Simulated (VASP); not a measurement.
# Li2O (Fm-3m) in VASP: notebook, part 3 of 3

VASP 6.6.1. Earlier steps stand in the parts before.

### Step 6. Single point, PBE

This run uses another cell than the first one, of 8.40 Å³/atom, 1.040 times its volume.

INCAR

```
PREC = Accurate ; ENCUT = 750
EDIFF = 1E-6 ; ISMEAR = 0
SIGMA = 0.014 ; LREAL = F
LASPH = T ; NELM = 120
ALGO = Normal ; ISIF = 2
LWAVE = F ; LCHARG = F
GGA = PE ; NBANDS = 13
GGA_COMPAT = F
```

KPOINTS

```
regular mesh
0
Gamma
  10 10 10
```

POSCAR

```
Li2O
1.0
    0.0000000000      2.3268543819      2.3268543819
    2.3268543819      0.0000000000      2.3268543819
    2.3268543819      2.3268543819      0.0000000000
O Li
1 2
Direct
    0.0000000000      0.0000000000      0.0000000000
    0.2500000000      0.2500000000      0.2500000000
    0.7500000000      0.7500000000      0.7500000000
```

Potentials or basis: VASP PAW PBE potentials, release 64 (O, Li_sv).

Command:

```sh
> cat potpaw_PBE.64/O/POTCAR potpaw_PBE.64/Li_sv/POTCAR > POTCAR
> mpirun -np 1 vasp_std > vasp.out
```

OUTCAR:

```text
PREC = Accurate
   ENCUT = 750
   EDIFF = 1E-6
   ISMEAR = 0
   LREAL = F
   LASPH = T
   NELM = 120
   ISIF = 2
   GGA = PE

 ion  position               nearest neighbor table
   1  0.000  0.000  0.000-   3 2.02   3 2.02   3 2.02   2 2.02   3 2.02   2 2.02   2 2.02   2 2.02

   2  0.250  0.250  0.250-   1 2.02   1 2.02   1 2.02   1 2.02   3 2.33   3 2.33   3 2.33   3 2.33
                             3 2.33   3 2.33
   3  0.750  0.750  0.750-   1 2.02   1 2.02   1 2.02   1 2.02   2 2.33   2 2.33   2 2.33   2 2.33
                             2 2.33   2 2.33

  LATTYP: Found a face centered cubic cell.
 ALAT       =     4.6537087638

  Lattice vectors:

 A1 = (   0.0000000000,   2.3268543819,   2.3268543819)
 A2 = (   2.3268543819,   0.0000000000,   2.3268543819)
 A3 = (   2.3268543819,   2.3268543819,   0.0000000000)

Analysis of symmetry for initial positions (statically):
=====================================================================
 Subroutine PRICEL returns:
 Original cell was already a primitive cell.

 Routine SETGRP: Setting up the symmetry group for a
 face centered cubic supercell.

 Subroutine GETGRP returns: Found 48 space group operations
 (whereof 48 operations were pure point group operations)
 out of a pool of 48 trial point group operations.

The static configuration has the point symmetry O_h .

Analysis of symmetry for dynamics (positions and initial velocities):
=====================================================================
 Subroutine PRICEL returns:
 Original cell was already a primitive cell.

 Routine SETGRP: Setting up the symmetry group for a
 face centered cubic supercell.

 Subroutine GETGRP returns: Found 48 space group operations
 (whereof 48 operations were pure point group operations)
 out of a pool of 48 trial point group operations.

The dynamic configuration has the point symmetry O_h .

 Subroutine INISYM returns: Found 48 space group operations
 (whereof 48 operations are pure point group operations),
 and found     1 'primitive' translations

----------------------------------------------------------------------------------------

                                     Primitive cell

  volume of cell :      25.1963

  direct lattice vectors                    reciprocal lattice vectors
     0.000000000  2.326854382  2.326854382    -0.214882377  0.214882377  0.214882377
     2.326854382  0.000000000  2.326854382     0.214882377 -0.214882377  0.214882377
     2.326854382  2.326854382  0.000000000     0.214882377  0.214882377 -0.214882377

  length of vectors
     3.290669025  3.290669025  3.290669025     0.372187194  0.372187194  0.372187194

  position of ions in fractional coordinates (direct lattice)
     0.000000000  0.000000000  0.000000000
     0.250000000  0.250000000  0.250000000
     0.750000000  0.750000000  0.750000000

  ion indices of the primitive-cell ions
   primitive index   ion index
                 1           1
                 2           2
                 3           3

----------------------------------------------------------------------------------------

[... 51 lines left out ...]
   k-points           NKPTS =     47   k-points in BZ     NKDIM =     47   number of bands    NBANDS=     13
   number of dos      NEDOS =    301   number of ions     NIONS =      3
   total plane-waves  NPLWV =  27000
   dimension x,y,z NGX =    30 NGY =   30 NGZ =   30
   dimension x,y,z NGXF=    60 NGYF=   60 NGZF=   60
   ions per type =               1   2
   NGX,Y,Z   is equivalent  to a cutoff of  15.16, 15.16, 15.16 a.u.
   NGXF,Y,Z  is equivalent  to a cutoff of  30.31, 30.31, 30.31 a.u.
 SYSTEM =  unknown system
   PREC   = accura    normal or accurate (medium, high low for compatibility)
   ISTART =      0    job   : 0-new  1-cont  2-samecut
   ICHARG =      2    charge: 1-file 2-atom 10-const
   ISPIN  =      1    spin polarized calculation?
   LNONCOLLINEAR =      F non collinear calculations
   LSORBIT =      F    spin-orbit coupling
   LASPH  =      T    aspherical Exc in radial PAW
   ENCUT  =  750.0 eV  55.12 Ry    7.42 a.u.   7.35  7.35  7.35*2*pi/ulx,y,z
   NELM   =    120;   NELMIN=  2; NELMDL= -5     # of ELM steps
   EDIFF  = 0.1E-05   stopping-criterion for ELM
   LREAL  =      F    real-space projection
   EDIFFG = 0.1E-04   stopping-criterion for IOM
   NSW    =      0    number of steps for IOM
   IBRION =     -1    ionic relax: 0-MD 1-quasi-New 2-CG
   NFREE  =      0    steps in history (QN), initial steepest desc. (CG)
   ISIF   =      2    stress and relaxation
   ISYM   =      2    0-nonsym 1-usesym 2-fastsym
   POTIM  = 0.5000    time-step for ionic-motion
   TEBEG  =    0.0;   TEEND  =   0.0 temperature during run
   PSTRESS=    0.0 pullay stress
   NELECT =      12.0000    total number of electrons
   NUPDOWN=      -1.0000    fix difference up-down
   EMIN   =  10.00;   EMAX   =-10.00  energy-range for DOS
   EFERMI =   0.00;   METHOD = LEGACY
   ISMEAR =     0;   SIGMA  =   0.01  broadening in eV -4-tet -1-fermi 0-gaus
   EFERMI_NEDOS =   21; number of points for ismear=-14 and -15
   IALGO  =     38    algorithm
   IMIX   =      4    mixing-type and parameters
     AMIX     =   0.40;   BMIX     =  1.00
     AMIX_MAG =   1.60;   BMIX_MAG =  1.00
  volume/ion in A,a.u.               =       8.40        56.68
  Fermi-wavevector in a.u.,A,eV,Ry     =   1.278467  2.415951 22.238406  1.634477
  Thomas-Fermi vector in A             =   2.411008
   LORBIT       =      0    0 simple, 1 ext, 2 COOP (PROOUT), +10 PAW based schemes
   GGA     = PE    functional components
   LHFCALC =     F    Hartree Fock is set to
   AEXX    =    0.0000 exact exchange contribution
   IVDW    =     0    specifies the selected vdW correction
   LEPSILON=     F    determine dielectric tensor
   LRPA    =     F    only Hartree local field effects (RPA)
 non-spin polarized calculation
 Gauss-broadening in eV      SIGMA  =   0.01
  energy-cutoff  :      750.00
  volume of cell :       25.20
 maximum number of plane-waves:      1211
 NGX is ok and might be reduce to    30
   NGX = 15   NGY = 15   NGZ = 15

 number of electron      11.9999997 magnetization

 Free energy of the ion-electron system (eV)
  ---------------------------------------------------
  ext. energy  EPLUGINS =         0.00000000
  ---------------------------------------------------
  free energy    TOTEN  =       -14.35442421 eV

  energy without entropy =      -14.35442421  energy(sigma->0) =      -14.35442421

 E-fermi :   1.3948     XC(G=0):  -9.6599

 val. band max:        1.2184559175   @ k =   0.0000   0.0000   0.0000
 cond. band min:       6.1543378613   @ k =   0.5000   0.5000   0.0000
 fundamental gap:      4.9358819438
 Fermi energy:         1.3948404016

 k-point     1 :       0.0000    0.0000    0.0000
  band No.  band energies     occupation
      1     -41.8082      2.00000
      2     -41.5013      2.00000
      3     -14.1937      2.00000
      4       1.2185      2.00000
      5       1.2185      2.00000
      6       1.2185      2.00000
      7       6.3252      0.00000
      8      13.0285      0.00000
      9      13.0285      0.00000
     10      13.0285      0.00000
     11      19.9870      0.00000
     12      19.9870      0.00000
     13      19.9870      0.00000
[... 354 lines left out ...]
  band No.  band energies     occupation
      1     -41.7082      2.00000
      2     -41.5753      2.00000
      3     -13.9739      2.00000
      4      -0.4035      2.00000
      5       0.1636      2.00000
      6       0.2018      2.00000
      7       7.0232      0.00000
      8      13.6439      0.00000
      9      14.0650      0.00000
     10      15.1004      0.00000
     11      15.9455      0.00000
     12      22.0584      0.00000
     13      23.0867      0.00000

 [... further k-points ...]

------------------------ aborting loop because EDIFF is reached ----------------------------------------

  FORCE on cell =-STRESS in cart. coord.  units (eV):
  Direction    XX          YY          ZZ          XY          YZ          ZX
  --------------------------------------------------------------------------------------
  -------------------------------------------------------------------------------------
  Total       -0.2708559     -0.2708559     -0.2708559      0.0000000      0.0000000     -0.0000000
  in kB      -17.2230972    -17.2230972    -17.2230972      0.0000000      0.0000000     -0.0000000
  external PRESSURE =     -17.2230972 kB  Pullay stress =       0.0000000 kB

 VOLUME and BASIS-vectors are now :
 -----------------------------------------------------------------------------
  energy-cutoff  :      750.00
  volume of cell :       25.20
      direct lattice vectors                 reciprocal lattice vectors
     0.000000000  2.326854382  2.326854382    -0.214882377  0.214882377  0.214882377
     2.326854382  0.000000000  2.326854382     0.214882377 -0.214882377  0.214882377
     2.326854382  2.326854382  0.000000000     0.214882377  0.214882377 -0.214882377

 POSITION                                       TOTAL-FORCE (eV/Angst)
 -----------------------------------------------------------------------------------
      0.00000      0.00000      0.00000        -0.000000      0.000000      0.000000
      1.16343      1.16343      1.16343        -0.000000     -0.000000     -0.000000
      3.49028      3.49028      3.49028         0.000000      0.000000      0.000000
 -----------------------------------------------------------------------------------
    total drift:                                0.000000     -0.000000      0.000000

  FREE ENERGIE OF THE ION-ELECTRON SYSTEM (eV)
  ---------------------------------------------------
  free  energy   TOTEN  =       -14.3544242078 eV

  energy  without entropy=      -14.3544242078  energy(sigma->0) =      -14.35442421
```

OSZICAR:

```text
N       E                     dE             d eps       ncg     rms          rms(c)
DAV:   1     0.553246088281E+02    0.55325E+02   -0.70930E+03  1222   0.128E+03
DAV:   2    -0.101450851133E+02   -0.65470E+02   -0.62437E+02  1478   0.262E+02
DAV:   3    -0.160339523721E+02   -0.58889E+01   -0.58362E+01  2294   0.561E+01
DAV:   4    -0.161251809610E+02   -0.91229E-01   -0.91222E-01  1409   0.739E+00
DAV:   5    -0.161257289072E+02   -0.54795E-03   -0.54794E-03  1727   0.528E-01    0.746E+00
DAV:   6    -0.143944911125E+02    0.17312E+01   -0.84942E+00  1292   0.153E+01    0.289E+00
DAV:   7    -0.143577553260E+02    0.36736E-01   -0.20384E-01  1507   0.308E+00    0.150E+00
DAV:   8    -0.143561862358E+02    0.15691E-02   -0.70971E-02  1497   0.262E+00    0.455E-01
DAV:   9    -0.143540313464E+02    0.21549E-02   -0.60332E-03  1526   0.653E-01    0.140E-01
DAV:  10    -0.143544513558E+02   -0.42001E-03   -0.96799E-04  1432   0.239E-01    0.588E-02
DAV:  11    -0.143544222856E+02    0.29070E-04   -0.51610E-05  1599   0.776E-02    0.136E-02
DAV:  12    -0.143544245373E+02   -0.22517E-05   -0.65833E-06  1531   0.252E-02    0.635E-03
DAV:  13    -0.143544242078E+02    0.32949E-06   -0.26073E-06  1532   0.137E-02
   1 F= -.14354424E+02 E0= -.14354424E+02  d E =-.274193E-73
```

stdout:

```text
POSCAR found type information on POSCAR O Li
 POSCAR found :  2 types and       3 ions
 scaLAPACK will be used
 LDA part: xc-table for (Slater+PW92), standard interpolation
 POSCAR, INCAR and KPOINTS ok, starting setup
 FFT: planning ... GRIDC
 FFT: planning ... GRID_SOFT
 FFT: planning ... GRID
 WAVECAR not read
 entering main loop
```

Wall time 41 s (1 thread of Intel Xeon 8259CL, shared host); peak memory 0.17 GiB.

Results:

* Free energy: -14.3544 eV
* Pressure: -1.7 GPa
* Band gap on the k mesh: 4.94 eV, indirect (least direct gap 5.11 eV)

Levels at points of the mesh, in eV from the valence-band top:
| k point | band 4 | band 5 | band 6 | band 7 | band 8 | band 9 |
| --- | --- | --- | --- | --- | --- | --- |
| (0.00, 0.00, 0.00) | 0.00 | 0.00 | 0.00 | 5.11 | 11.81 | 11.81 |
| (0.50, 0.00, 0.00) | -2.72 | -0.43 | -0.43 | 9.07 | 9.59 | 11.94 |
| (0.50, 0.50, 0.00) | -1.58 | -1.34 | -1.34 | 4.94 | 13.33 | 13.33 |

A k mesh can miss the band edges. Expect the measured gap to be larger: semilocal functionals such as PBE lack the derivative discontinuity.

### Step 7. Summary

```tsv
level	cell	smearing	gap on the mesh (eV)	pressure (GPa)
PBE+D4	a = 3.248 Å, angles 60.0°, 3 atoms	fermi-dirac 0.05 eV	5.01	-0.3
PBEsol+D4	a = 3.226 Å, angles 60.0°, 3 atoms	fermi-dirac 0.05 eV	4.89	0.1
PBE	a = 3.291 Å, angles 60.0°, 3 atoms	gaussian 0.012 eV	4.94	-1.7
PBE	a = 3.291 Å, angles 60.0°, 3 atoms	gaussian 0.013 eV	4.94	-1.7
PBE	a = 3.291 Å, angles 60.0°, 3 atoms	gaussian 0.014 eV	4.94	-1.7
```

Alike in all rows: task single point; potentials or basis VASP PAW PBE potentials, release 64 (O, Li_sv); no spin polarisation; k mesh 10 × 10 × 10; cutoff (eV) 750.

Caveats: the PAW data sets were made with another functional, which shifts forces and pressure a little (some runs).

Absolute energies hang on the potentials; compare differences alone.
